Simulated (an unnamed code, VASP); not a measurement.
# Two plane-wave programs on Al

```xyz
4
Lattice="2.8144 0.0000 0.0000 -1.4072 2.4374 0.0000 0.0000 0.0000 9.2410" Properties=species:S:1:pos:R:3 pbc="T T T"
Al   -0.1214    0.0000    0.0000
Al    0.0000    1.6249    2.3103
Al    0.1214    0.0000    4.6205
Al    1.4072    0.8125    6.9308
```

Change from the starting cell: mode 4 frozen in at -0.121 Å, equal normal strain along x and y +0.0000.

Alike in both runs: task single point; functional PBE; dispersion D3(BJ); k mesh 18 × 18 × 4; occupations gaussian, width 0.15 eV; no spin polarisation.

```csv
,VASP,unnamed code
version,VASP 6.6.1,unnamed code
potentials or method,"VASP PAW PBE potentials, release 64 (Al)","scalar-relativistic, plane waves, PAW"
plane-wave cutoff (eV),520,420
valence electrons in the cell,12,12
```

```csv
,VASP,unnamed code,unnamed code less VASP
gap on the k mesh at the Fermi level (eV),none,none,-
pressure (GPa),0.1,0.1,+0.01
"traceless stress, the component that is largest in VASP (GPa)",0.42,0.42,-0.004
rms of the force components (eV/Å),0.041,0.042,+0.0003
```

Atom by atom the forces differ by 0.000 eV/Å (rms over components). A gap of «none» marks a metal or a gap that the smearing closes.

Run times:

- unnamed code: 23 s of wall time on 2 threads of an Arm Neoverse N1, started by `dft run input.yaml --threads 2 --pin off --max-ram 4096MiB --backend cpu --events-out ev --progress --plain --runs-dir out`.

Each time is that of a single run on a host shared with other jobs, which can slow it. A time includes anything else that the run computed. The unnamed code was a development build. These times show the scale of the cost.
